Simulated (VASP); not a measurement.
A run of VASP 6.6.1 is set up as follows.

Contents of INCAR:

```
PREC = Accurate ; ENCUT = 500
EDIFF = 1E-6 ; ISMEAR = 0
SIGMA = 0.1 ; LREAL = False
LASPH = True ; NELM = 120
ALGO = Normal ; ISIF = 2
LWAVE = False ; LCHARG = False
GGA = PS ; NBANDS = 12
GGA_COMPAT = False
```

KPOINTS

```
regular mesh
0
Gamma
  14 14 14
```

File POSCAR:

```
Au
1.0
    0.0000000000      2.0413180748      2.0413180748
    2.0413180748      0.0000000000      2.0413180748
    2.0413180748      2.0413180748      0.0000000000
Au
1
Direct
    0.0000000000      0.0000000000      0.0000000000
```

Potentials or basis: VASP PAW PBE potentials, release 64 (Au).

Launch:

```sh
$ cat potpaw_PBE.64/Au/POTCAR > POTCAR
$ mpirun -np 1 vasp_std > vasp.out
```

(1) What does it give for the pressure?

(2) Predict the band gap on the k mesh.

Results:

(1) -0.3 GPa.

(2) zero (an odd number of electrons rules out a gap without spin polarisation).

Caveat: the PAW data sets were made with another functional, which shifts forces and pressure a little; spin-orbit coupling is left out, which moves the levels of the heavy elements.

Timing: the PBEsol single point behind this took 11 s (wall time) on one MPI rank of Intel Xeon (Emerald Rapids). The host was shared, so the time is rough.
